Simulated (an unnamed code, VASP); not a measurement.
Two plane-wave programs on SiC

```
CELL_PARAMETERS angstrom
3.07520 0.00000 0.00000
-1.53760 2.66320 0.00000
0.00000 0.00000 28.24743
ATOMIC_POSITIONS crystal
C 0.33333 0.66667 0.26551
C 0.66667 0.33333 0.35487
C 0.33333 0.66667 0.44422
C 0.66667 0.33333 0.53358
C 0.33333 0.66667 0.62294
C 0.66667 0.33333 0.71229
Si 0.66667 0.33333 0.28771
Si 0.33333 0.66667 0.37706
Si 0.66667 0.33333 0.46642
Si 0.33333 0.66667 0.55578
Si 0.66667 0.33333 0.64513
Si 0.33333 0.66667 0.73449
```

Alike in both runs: task single point; functional r2SCAN; k mesh 9 × 9 × 1; occupations gaussian, width 0.05 eV; no spin polarisation.

|  | VASP | unnamed code |
| --- | --- | --- |
| version | VASP 6.6.1 | unnamed code |
| potentials or method | VASP PAW PBE potentials, release 64 (C, Si) | scalar-relativistic, plane waves, PAW |
| plane-wave cutoff (eV) | 710 | 500 |
| valence electrons in the cell | 48 | 48 |

|  | VASP | unnamed code | unnamed code less VASP |
| --- | --- | --- | --- |
| gap on the k mesh at the Fermi level (eV) | none | none | - |
| rms of the force components (eV/Å) | 0.688 | 0.689 | +0.0006 |

VASP's potentials were made for PBE, not for r2SCAN. A gap of «none» marks a metal or a gap that the smearing closes. The unnamed code's warnings: vacuum below fermi.

Cost of the runs:

- unnamed code: 109 s of wall time on 1 thread of an Arm Neoverse V1, started by `dft run input.yaml --threads 1 --pin off --max-ram 2560MiB --backend cpu --events-out ev --progress --plain --runs-dir out`.

Each time is that of a single run on a host shared with other jobs, which can slow it. A run may also have computed things that aren't shown. The unnamed code was a development build. These times show the scale of the cost.
